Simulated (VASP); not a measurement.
# ZrC: single point with PBEsol

The system is ZrC.

```
CELL_PARAMETERS angstrom
0.00000 2.33456 2.33456
2.33456 0.00000 2.33456
2.33456 2.33456 0.00000
ATOMIC_POSITIONS crystal
Zr 0.00000 0.00000 0.00000
C 0.50000 0.50000 0.50000
```

| Quantity | Value |
| --- | --- |
| Program | VASP 6.6.1 |
| Task | single point |
| Functional | PBEsol |
| Potentials or basis | VASP PAW PBE potentials, release 64 (Zr_sv, C) |
| Cutoff | 600 eV |
| k mesh | 16 × 16 × 16 |
| Occupations | gaussian, width 0.1 eV |
| Spin | no spin polarisation |

| Item | Value |
| --- | --- |
| Pressure | 0.3 GPa |
| Band gap on the k mesh | zero (bands 8 and 9 overlap by 1.33 eV) |

Levels at points of the mesh, in eV from the Fermi level:
```
           k point  band 5  band 6  band 7  band 8  band 9  band 10  band 11  band 12
(0.00, 0.00, 0.00)  -11.34    0.97    0.97    0.97    1.08     1.08     1.08     2.88
(0.50, 0.00, 0.00)   -8.11   -5.40   -2.99   -2.99    4.62     4.62     5.48     6.58
(0.50, 0.50, 0.00)  -10.17   -2.01   -1.86    0.11    0.11     4.59     5.84     5.84
```

Run time: 59 s on 1 thread of Intel Xeon 8259CL (shared host), peak memory 0.21 GiB.

Caveat: the PAW data sets were made with another functional, which shifts forces and pressure a little.
